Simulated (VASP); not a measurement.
Write the native input for VASP 6.6.1 that does the following.

* Task: relaxation of cell and atoms
* Functional: PBE
* Potentials or basis: VASP PAW PBE potentials, release 64 (Zr_sv, Si, F)
* Cutoff: 600 eV
* k mesh: 6 × 6 × 2
* Occupations: gaussian, width 0.1 eV
* Spin: no spin polarisation
* Dipole correction: no
* Further INCAR settings: ALGO = Normal; EDIFF = 1e-06; IBRION = 2; EDIFFG = -0.04; NSW = 90; ISIF = 3

The structure of Zr3Si2F lies in POSCAR:

```
Zr3Si2F
1.0
    3.4924723000      0.0000000000      0.0000000000
    0.0000000000      3.4924723000      0.0000000000
    0.0000000000      0.0000000000      8.2200350400
Zr Si F
3 2 1
Direct
    0.0000000000      0.0000000000      0.2933384500
    0.0000000000      0.0000000000      0.7066615500
    0.5000000000      0.5000000000      0.0000000000
    0.5000000000      0.0000000000      0.1433060500
    0.0000000000      0.5000000000      0.8566939500
    0.5000000000      0.5000000000      0.5000000000
```

The cell was generated, and may not be a known phase.

The input as run:

INCAR

```
PREC     = Accurate       # precision mode
ENCUT    = 600            # plane-wave cutoff, eV
EDIFF    = 1E-6           # SCF threshold, eV
ISMEAR   = 0              # smearing method
SIGMA    = 0.1            # smearing width, eV
LREAL    = False          # projectors in reciprocal space
LASPH    = True           # aspherical terms in the spheres
NELM     = 100            # most SCF steps
ALGO     = Normal         # electronic algorithm
ISIF     = 3              # what is computed and relaxed
LWAVE    = False          # write WAVECAR
LCHARG   = False          # write CHGCAR
GGA      = PE             # functional
IBRION   = 2              # ionic algorithm
NSW      = 90             # ionic steps
EDIFFG   = -0.04          # ionic threshold
```

KPOINTS

```
regular mesh
0
Gamma
  6 6 2
```

Potentials or basis: VASP PAW PBE potentials, release 64 (Zr_sv, Si, F).

Launch:

```bash
$ cat potpaw_PBE.64/Zr_sv/POTCAR potpaw_PBE.64/Si/POTCAR potpaw_PBE.64/F/POTCAR > POTCAR
$ mpirun -np 1 vasp_std > vasp.out
```

Results of the run:

```yaml
Relaxed_volume: 17.93 Å³/atom
Relaxed_cell: a = 2.926 Å, b = 2.926 Å, c = 12.571 Å, α = 90.00°, β = 90.00°, γ = 90.00°
Space_group_after_relaxing_to_0.1_Å: P-4m2 (No. 115)
Energy_gained_by_relaxing: 2021.3 meV/atom
Ionic_steps: 35
Pressure_after_relaxing: 0.0 GPa
Largest_force_after_relaxing: 0.032 eV/Å
Band_gap_on_the_k_mesh: zero (an odd number of electrons rules out a gap without spin polarisation)
```

Caveat: the k points lie up to 0.36 Å⁻¹ apart in the final cell, too coarse for converged energies and pressures of a metal; a cell axis changed by over 15 % at a fixed basis, so the end point is rough; an odd number of electrons without spin polarisation forces a metal; a magnetic or distorted state may lie lower.

Run time: 17 min on 1 thread of Intel(R) Xeon(R) 6975P-C (Granite Rapids) (shared host), peak memory 0.26 GiB.
